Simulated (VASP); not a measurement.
# BN (a cell with a defect) in VASP: single point with PBE

Aim: the single point of BN (a cell with a defect) with PBE.

All numbers are computed with VASP 6.6.1; they aren't measurements. Logs are shortened: lines on timing, memory, paths and dates and some standing lists are left out, and cuts for length are marked.

### 1 The cell of the first run

The cell holds a defect, 126 atoms: a = 9.953 Å, b = 9.953 Å, c = 12.991 Å, α = 90.00°, β = 90.00°, γ = 120.00°.

### 2 Single point, PBE, collinear spin

INCAR

```
PREC = Accurate
ENCUT = 520
EDIFF = 1E-6
ISMEAR = 0
SIGMA = 0.01
LREAL = Auto
LASPH = True
NELM = 150
ALGO = Normal
ISIF = 2
LWAVE = False
LCHARG = False
ISPIN = 2
MAGMOM = 0 0.01 0 0 0 0.18 0 0 0 0.01 0 0 0 0 0 0 0 0.01 0 0 0 0.19 0 0 0 0 0 0 0 0 0 0 0 0 0 0 0.01 0 0 0 0.01 0 0 0 0 0 0 0 0.01 0 0 0 0.01 0 0 0 0.01 0 0 0 0 0 0 0.02 0 0 0 0.02 0 0 0.01 0.02 0 0 0 0 0 0 0 0.02 0 0 0 0.01 0 0 0.28 0 0 0 0.02 0 0 0 0 0 0 0 0.02 0 0 0 0.28 0 0 0 0.01 0 0 0 0 0 0 0 0 0 0 0 0.02 0 0 0 0.02 0 0 0
LORBIT = 11
NUPDOWN = 3.0
GGA = PE
NELECT = 505.0
NBANDS = 325
LUSENCCL = False
```

KPOINTS

```
Automatic mesh
0
Gamma
  1 1 1
  0.25 0.25 0.25
```

POSCAR

```
BN
1.0
    9.9533750500     -0.0000000029      0.0000000000
   -4.9766875225      8.6198756414      0.0000000000
    0.0000000000      0.0000000000     12.9909657500
B N
63 63
Direct
    0.0896084946      0.1645923660      0.1270843538
    0.1673106783      0.0862008034      0.3750103949
    0.0758949025      0.1651668507      0.6269399000
    0.1658546899      0.0820714071      0.8750164063
    0.0897364779      0.4144093544      0.1296868223
    0.1658710680      0.3352047316      0.3991291640
[... 118 lines left out ...]
    0.8325393493      0.9153518384      0.8753483229
    0.9092700419      0.8317852167      0.6246301720
```

Potentials or basis: VASP PAW PBE potentials, release 64 (B, N).

Started as:

```console
$ cat potpaw_PBE.64/B/POTCAR potpaw_PBE.64/N/POTCAR > POTCAR
$ mpirun -np 1 vasp_std > vasp.out
```

OUTCAR:

```text
PREC = Accurate
   ENCUT = 520
   EDIFF = 1E-6
   ISMEAR = 0
   LREAL = Auto
   LASPH = True
   NELM = 150
   ISIF = 2
   ISPIN = 2
   LORBIT = 11
   NUPDOWN = 3.0
   GGA = PE
   NELECT = 505.0

 ion  position               nearest neighbor table
   1  0.090  0.165  0.127-  69 1.43  65 1.44 112 1.44
   2  0.167  0.086  0.375-  76 1.43  64 1.43  80 1.43
   3  0.076  0.165  0.627-  71 1.43  67 1.44 114 1.44
   4  0.166  0.082  0.875-  66 1.44  82 1.44  78 1.44
   5  0.090  0.414  0.130-  69 1.44  73 1.44 116 1.44
   6  0.166  0.335  0.399-  68 1.43  64 1.43
   7  0.076  0.415  0.627-  71 1.43  75 1.44 118 1.44
   8  0.166  0.332  0.876-  70 1.44  85 1.44  66 1.44
   9  0.090  0.664  0.127-  73 1.43  77 1.44 120 1.44
  10  0.176  0.590  0.379-  87 1.40  68 1.45  72 1.47
  11  0.076  0.665  0.625-  75 1.43  79 1.44 122 1.44
  12  0.166  0.582  0.876-  74 1.44  89 1.44  70 1.44
  13  0.089  0.914  0.125-  77 1.44 124 1.44  65 1.44
  14  0.169  0.837  0.375-  72 1.43  91 1.44  76 1.44
  15  0.076  0.915  0.625-  79 1.44 126 1.44  67 1.44
  16  0.166  0.832  0.875-  78 1.44  74 1.44  93 1.44
  17  0.340  0.164  0.123-  84 1.43  81 1.44  65 1.44
[... 107 lines left out ...]
 125  0.833  0.915  0.875-  63 1.44  51 1.44  47 1.44
 126  0.909  0.832  0.625-  62 1.44  15 1.44  58 1.44

  LATTYP: Found a hexagonal cell.
 ALAT       =     9.9533750500
 C/A-ratio  =     1.3051819795

  Lattice vectors:

 A1 = (   9.9533750500,  -0.0000000029,   0.0000000000)
 A2 = (  -4.9766875225,   8.6198756414,   0.0000000000)
 A3 = (   0.0000000000,   0.0000000000,  12.9909657500)

Analysis of symmetry for initial positions (statically):
=====================================================================
 Subroutine PRICEL returns:
 Original cell was already a primitive cell.

 Routine SETGRP: Setting up the symmetry group for a
 hexagonal supercell.

 Subroutine GETGRP returns: Found  1 space group operations
 (whereof  1 operations were pure point group operations)
 out of a pool of 24 trial point group operations.

The static configuration has the point symmetry C_1 .

Analysis of symmetry for dynamics (positions and initial velocities):
=====================================================================
 Subroutine PRICEL returns:
 Original cell was already a primitive cell.

 Routine SETGRP: Setting up the symmetry group for a
 hexagonal supercell.
[... 301 lines left out ...]
 NGX is ok and might be reduce to    80

 number of electron     505.0000008 magnetization       3.0003486

 Free energy of the ion-electron system (eV)
  ---------------------------------------------------
  ext. energy  EPLUGINS =         0.00000000
  ---------------------------------------------------
  free energy    TOTEN  =     -1091.41080027 eV

  energy without entropy =    -1091.41080027  energy(sigma->0) =    -1091.41080027

 E-fermi :   3.1664     XC(G=0): -10.2004

 val. band max:        5.6236374387   @ k =  -0.2500   0.5000   0.2500
 cond. band min:       4.7443528234   @ k =   0.5000  -0.2500   0.2500
 fundamental gap:     -0.8792846154
 Fermi energy:         5.7242781591

 spin component 1

 k-point     1 :       0.2500    0.2500    0.2500
  band No.  band energies     occupation
      1     -15.5180      1.00000
      2     -15.2407      1.00000
      3     -15.2219      1.00000
      4     -15.2115      1.00000
      5     -15.1831      1.00000
      6     -14.9575      1.00000
[... 1591 lines left out ...]
    263       7.2609      0.00000
    264       7.4258      0.00000
 Fermi energy:         3.1663561152

 spin component 2

 k-point     1 :       0.2500    0.2500    0.2500
  band No.  band energies     occupation
      1     -15.5175      1.00000
      2     -15.2372      1.00000
      3     -15.2215      1.00000
      4     -15.2108      1.00000
      5     -15.1807      1.00000
      6     -14.9549      1.00000
[... 1591 lines left out ...]
    263       7.3930      0.00000
    264       7.4645      0.00000
 [bands above 264 left out]

------------------------ aborting loop because EDIFF is reached ----------------------------------------

  FORCE on cell =-STRESS in cart. coord.  units (eV):
  Direction    XX          YY          ZZ          XY          YZ          ZX
  --------------------------------------------------------------------------------------
  -------------------------------------------------------------------------------------
  Total       72.9706047     84.2244569     32.2569747     -0.3044970      0.0219483     -0.7658608
  in kB      104.8928102    121.0698473     46.3683252     -0.4377042      0.0315499     -1.1008993
  external PRESSURE =      90.7769942 kB  Pullay stress =       0.0000000 kB

 VOLUME and BASIS-vectors are now :
 -----------------------------------------------------------------------------
  energy-cutoff  :      520.00
  volume of cell :     1114.58
      direct lattice vectors                 reciprocal lattice vectors
     9.953375050 -0.000000003  0.000000000     0.100468434  0.058005477 -0.000000000
    -4.976687522  8.619875641  0.000000000     0.000000000  0.116010954 -0.000000000
     0.000000000  0.000000000 12.990965750    -0.000000000 -0.000000000  0.076976571

 POSITION                                       TOTAL-FORCE (eV/Angst)
 -----------------------------------------------------------------------------------
      0.07278      1.41877      1.65095        -0.020335      0.006297      0.024397
      1.23631      0.74304      4.87175         0.032501     -0.012931     -0.026881
     -0.06657      1.42372      8.14455        -0.023124      0.010929      0.022905
      1.24237      0.70745     11.36731         0.022772     -0.011608      0.002724
     -1.16921      3.57216      1.68476        -0.027899      0.015434      0.001307
     -0.01723      2.88942      5.18507         0.014850      0.011709      0.028958
[... 118 lines left out ...]
      3.73116      7.89022     11.37162        -0.021912      0.013272      0.000706
      4.91077      7.16989      8.11455         0.020557     -0.008652      0.000128
 -----------------------------------------------------------------------------------
    total drift:                               -0.011877     -0.090396     -0.010304

  FREE ENERGIE OF THE ION-ELECTRON SYSTEM (eV)
  ---------------------------------------------------
  free  energy   TOTEN  =     -1091.4108002699 eV

  energy  without entropy=    -1091.4108002699  energy(sigma->0) =    -1091.41080027

 total charge

# of ion       s       p       d       tot
------------------------------------------
    1        0.755   1.453   0.000   2.208
    2        0.757   1.467   0.000   2.224
    3        0.755   1.453   0.000   2.207
    4        0.754   1.452   0.000   2.206
    5        0.754   1.452   0.000   2.206
    6        0.730   1.236   0.000   1.966
[... 118 lines left out ...]
  125        1.229   2.816   0.000   4.045
  126        1.229   2.815   0.000   4.044
--------------------------------------------------
tot        124.940 267.829   0.000 392.769

 magnetization (x)

# of ion       s       p       d       tot
------------------------------------------
    1       -0.000   0.000   0.000   0.000
    2        0.005   0.023   0.000   0.028
    3        0.000   0.001   0.000   0.001
    4        0.000   0.000   0.000   0.000
    5        0.000   0.001   0.000   0.001
    6        0.093   0.284   0.000   0.377
[... 118 lines left out ...]
  125       -0.000  -0.000   0.000  -0.000
  126        0.000   0.000   0.000   0.000
--------------------------------------------------
tot          0.335   1.523   0.000   1.858
```

stdout:

```text
Offloading initialized ...    1 GPUs detected
 POSCAR found type information on POSCAR B N
 POSCAR found :  2 types and     126 ions
 scaLAPACK will be used selectively (only on CPU)
 LDA part: xc-table for (Slater+PW92), standard interpolation
 POSCAR, INCAR and KPOINTS ok, starting setup
 FFT: planning ... GRIDC
 FFT: planning ... GRID_SOFT
 FFT: planning ... GRID
 WAVECAR not read
 entering main loop
 the old and the new charge density differ
 old charge density:   504.00000 new  505.00000
    0.641E+01
```

Run time: 9.9 min. Hardware: 1 × NVIDIA H100 80GB with 1 thread of AMD EPYC 7R13 (Zen 3), shared host; peak memory 3.8 GiB.

What came out:

```yaml
Free_energy: -1091.4108 eV
Largest_force: 0.106 eV/Å
Net_moment: 3.00 μB per cell
Site_moments: B +0.00, +0.03, +0.38, +0.02, -0.00, +0.01 (each value once); N +0.02, +0.00, +0.01, -0.00, +0.35 (each value once) μB
Valence_electrons_inside_the_program's_atomic_spheres: B 2.21, 2.22, 1.97, 2.19, 2.20, 1.96, 2.18, 2.23 (each value once); N 4.03, 4.04, 4.02, 4.05, 3.87, 3.88 (each value once)
```

Forces in eV/Å, atoms in the order of the input:
```
B   -0.020  0.006  0.024
B    0.033 -0.013 -0.027
B   -0.023  0.011  0.023
B    0.023 -0.012  0.003
B   -0.028  0.015  0.001
B    0.015  0.012  0.029
B   -0.022  0.014  0.009
B    0.021 -0.012 -0.008
B   -0.025  0.015 -0.010
B   -0.003  0.025  0.010
B   -0.026  0.013 -0.004
B    0.022 -0.013  0.009
B   -0.022  0.012  0.005
B    0.011 -0.018 -0.010
B   -0.023  0.012 -0.009
B    0.022 -0.012 -0.001
B   -0.025  0.011 -0.025
B    0.016 -0.025  0.020
B   -0.023  0.008 -0.010
B    0.021 -0.013  0.001
B   -0.028  0.011 -0.005
B    0.028 -0.007 -0.016
B   -0.022  0.008  0.001
B    0.022 -0.013  0.005
B   -0.030  0.010  0.005
B   -0.025  0.009 -0.014
B    0.021 -0.012 -0.004
B   -0.029  0.013  0.009
B    0.006 -0.033 -0.010
B   -0.026  0.009  0.007
B    0.022 -0.013 -0.008
B   -0.026  0.010 -0.004
B    0.011 -0.012 -0.003
B   -0.022  0.009  0.001
B    0.022 -0.013  0.012
B   -0.024  0.010 -0.009
B    0.030  0.009  0.028
B   -0.018  0.012  0.001
B    0.021 -0.013 -0.005
B   -0.019  0.012  0.001
B    0.089 -0.037 -0.024
B   -0.018  0.014  0.013
B    0.022 -0.014  0.003
B   -0.024  0.013 -0.005
B    0.006  0.032  0.009
B   -0.022  0.009  0.007
B    0.022 -0.011 -0.003
B   -0.023  0.015 -0.006
B    0.012 -0.009  0.001
B   -0.019  0.013 -0.015
B    0.022 -0.011  0.001
B   -0.022  0.014  0.004
B    0.011  0.025 -0.028
B   -0.022  0.015  0.000
B    0.022 -0.012  0.000
B   -0.022  0.009  0.006
B    0.019  0.025  0.005
B   -0.020  0.010  0.000
B    0.022 -0.012 -0.001
B   -0.017  0.012 -0.003
B    0.040 -0.031  0.025
B   -0.016  0.013 -0.006
B    0.023 -0.013 -0.001
N   -0.006  0.017 -0.010
N    0.019 -0.012  0.001
N   -0.021  0.014  0.000
N    0.025 -0.013  0.001
N   -0.014  0.007 -0.008
N    0.028 -0.011 -0.002
N   -0.019  0.013  0.000
N    0.026 -0.015  0.000
N    0.002 -0.040 -0.002
N    0.026 -0.013  0.002
N   -0.021  0.014  0.000
N    0.026 -0.014  0.002
N   -0.002  0.002  0.006
N    0.021 -0.011  0.001
N   -0.022  0.013  0.000
N    0.024 -0.011  0.001
N   -0.023  0.027  0.020
N    0.021 -0.012  0.004
N   -0.022  0.013 -0.001
N    0.020 -0.011 -0.001
N    0.017 -0.013 -0.002
N   -0.021  0.013  0.002
N    0.018 -0.011  0.000
N    0.019  0.037 -0.004
N    0.025 -0.015  0.001
N   -0.021  0.013  0.003
N    0.024 -0.014 -0.005
N    0.015  0.024  0.001
N    0.024 -0.012  0.000
N   -0.021  0.013  0.000
N    0.023 -0.013 -0.001
N   -0.016  0.009 -0.020
N    0.022 -0.011  0.002
N   -0.021  0.014 -0.001
N    0.023 -0.011  0.001
N   -0.039  0.017  0.001
N    0.019 -0.010  0.002
N   -0.022  0.013  0.000
N    0.020 -0.010 -0.002
N   -0.102 -0.029  0.007
N    0.021 -0.009  0.001
N   -0.021  0.012  0.001
N    0.019 -0.010 -0.001
N   -0.033  0.024  0.001
N    0.019 -0.014  0.002
N   -0.021  0.014  0.000
N    0.024 -0.014  0.001
N   -0.018 -0.001  0.010
N    0.021 -0.010 -0.005
N   -0.021  0.013 -0.003
N    0.023 -0.014 -0.002
N   -0.010 -0.008  0.006
N    0.024 -0.017  0.000
N   -0.021  0.013  0.001
N    0.021 -0.017  0.001
N   -0.041 -0.030 -0.010
N    0.021 -0.012  0.001
N   -0.021  0.014  0.000
N    0.022 -0.011  0.001
N   -0.041  0.006 -0.003
N    0.018 -0.009 -0.006
N   -0.022  0.013  0.001
N    0.021 -0.009  0.000
```

Caveat: the k points lie up to 0.36 Å⁻¹ apart; the cell carries a net charge on a neutralising background, which shifts energy and pressure; the cell is charged against a uniform background, so pressure and absolute levels hang on convention; the moment is held away from its start; the total moment is fixed, so each spin has its own Fermi level and the state may be an excited one.
